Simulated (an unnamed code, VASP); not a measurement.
**Al2O3: VASP beside the unnamed code**

```
Al O
1.0
     2.38025    1.37424    4.33187
    -2.38025    1.37424    4.33187
     0.00000   -2.74848    4.33187
Al O
4 6
Direct
  0.35216 0.35216 0.35216
  0.14784 0.14784 0.14784
  0.64784 0.64784 0.64784
  0.85216 0.85216 0.85216
  0.55668 0.94332 0.25000
  0.25000 0.55668 0.94332
  0.94332 0.25000 0.55668
  0.44332 0.05668 0.75000
  0.75000 0.44332 0.05668
  0.05668 0.75000 0.44332
```

Alike in both runs: task relaxation of cell and atoms; functional LDA; k mesh 6 × 6 × 6; occupations gaussian, width 0.02 eV; no spin polarisation.

|  | VASP | unnamed code |
| --- | --- | --- |
| version | VASP 6.6.1 | unnamed code |
| potentials or method | VASP PAW LDA potentials, release 64 (Al, O) | scalar-relativistic, plane waves, PAW |
| plane-wave cutoff (eV) | 600 | 420 |
| valence electrons in the cell | 48 | 48 |

VASP gave:

| Quantity | Value |
| --- | --- |
| gap on the k mesh at the Fermi level, each at its own relaxed structure (eV) | 6.42 |
| relaxed volume (Å³/atom) | 8.34 |
| relaxed length of the cell vector where the two differ most in proportion (Å) | 5.094 |

Question: Which values does the unnamed code return?

Answer: gap on the k mesh at the Fermi level, each at its own relaxed structure (eV): 6.43; relaxed volume (Å³/atom): 8.32; relaxed length of the cell vector where the two differ most in proportion (Å): 5.091.

LDA's correlation is that of Perdew and Zunger in VASP and of Perdew and Wang (1992) in the unnamed code.

Run times:

|  | VASP | unnamed code |
| --- | --- | --- |
| wall time | not given | 35 s |
| run on | 1 core | 2 threads |
| processor | Intel Xeon Platinum 8375C (Ice Lake) | Intel Xeon Platinum 8259CL (Skylake/Cascade Lake) |
| launch command | `mpirun -np 1 vasp_std > vasp.out` | `dft run input.yaml --threads 2 --pin off --max-ram 6144MiB --backend cpu --events-out ev --progress --plain --runs-dir out` |

Each time is that of a single run on a host shared with other jobs, which can slow it. The unnamed code's time covers its whole relaxation, of 8 steps. The unnamed code was a development build.
